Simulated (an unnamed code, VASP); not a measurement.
**Two plane-wave programs on AlN**

```xyz
4
Lattice="3.2310 0.0000 0.0000 -1.6155 2.6905 0.0000 0.0000 0.0000 4.9786" Properties=species:S:1:pos:R:3 pbc="T T T"
Al    0.0000    1.7885   -0.0239
Al    1.6155    0.9019    2.4654
N     0.0000    1.7742    1.8909
N     1.6155    0.9163    4.3802
```

Change from the starting cell: uniaxial_x strain +4.0%.

Alike in both runs: task single point; functional HSE06; k mesh 6 × 6 × 4; no spin polarisation.

|  | VASP | unnamed code |
| --- | --- | --- |
| version | VASP 6.6.1 | unnamed code |
| potentials or method | VASP PAW PBE potentials, release 64 (Al, N) | plane waves, PAW |
| plane-wave cutoff (eV) | 520 | 420 |
| occupations | gaussian, width 0.01 eV | fixed |
| valence electrons in the cell | 16 | 16 |

```tsv
	VASP	unnamed code	unnamed code less VASP
gap on the k mesh at the Fermi level (eV)	5.11	5.12	+0.009
pressure (GPa)	-8.8	-8.6	+0.18
traceless stress, the component that is largest in VASP (GPa)	-6.83	-6.73	+0.097
rms of the force components (eV/Å)	0.005	0.006	+0.0019
```

Atom by atom the forces differ by 0.002 eV/Å (rms over components). The unnamed code's warnings: stress exchange threshold loose, stress scf threshold loose.

Cost of the runs:

- unnamed code: 135 s of wall time on 4 threads of an AMD EPYC (Zen 3), started by `dft run input.yaml --threads 4 --pin off --max-ram 4608MiB --backend cpu --events-out ev --progress --plain --runs-dir out`.

Each run was timed once on a shared host, so it is rough. A run may also have computed things that aren't shown. The unnamed code was a development build. These times show the scale of the cost.
